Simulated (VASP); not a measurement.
Wanted: the native input for a VASP 6.6.1 run.

```
Task                   : single point
Functional             : PBE
Potentials or basis    : VASP PAW PBE potentials, release 64 (Bi_d, Te)
Cutoff                 : 520 eV
k mesh                 : 8 × 8 × 8
Occupations            : fermi-dirac, width 0.08 eV
Spin                   : no spin polarisation
Dipole correction      : no
Further INCAR settings : ALGO = Normal; EDIFF = 1e-06; NBANDS = 32
```

The structure of Bi2Te3 lies in POSCAR:

```
Bi2Te3
1.0
    2.1936786512      1.2665209598      9.8799118140
   -2.1936786512      1.2665209598      9.8799118140
    0.0000000000     -2.5330419196      9.8799118140
Bi Te
2 3
Direct
    0.8120000000      0.8120000000      0.8120000000
    0.4020000000      0.4020000000      0.4020000000
    0.6110000000      0.6110000000      0.6110000000
    0.2000000000      0.2000000000      0.2000000000
    0.0000000000      0.0000000000      0.0000000000
```

The input as run:

INCAR

```
PREC = Accurate
ENCUT = 520
EDIFF = 1E-6
ISMEAR = -1
SIGMA = 0.08
LREAL = False
LASPH = True
NELM = 100
ALGO = Normal
ISIF = 2
LWAVE = False
LCHARG = False
GGA = PE
NBANDS = 32
```

KPOINTS

```
Automatic mesh
0
Gamma
  8 8 8
```

Potentials or basis: VASP PAW PBE potentials, release 64 (Bi_d, Te).

The run is started by

```sh
$ cat potpaw_PBE.64/Bi_d/POTCAR potpaw_PBE.64/Te/POTCAR > POTCAR
$ mpirun -np 1 vasp_std > vasp.out
```

Results of the run:

```yaml
Pressure: 2.8 GPa
Largest_force: 1.274 eV/Å
Band_gap_on_the_k_mesh: zero (bands 24 and 25 overlap by 0.17 eV)
```

Caveat: spin-orbit coupling is left out, which moves the levels of the heavy elements; forces of over 1 eV/Å act on the atoms, so gaps and moduli don't describe the material at rest.

It took 50 min on 1 thread of Oxide Virtual Turin-like Processor (shared host), peak memory 1 GiB.
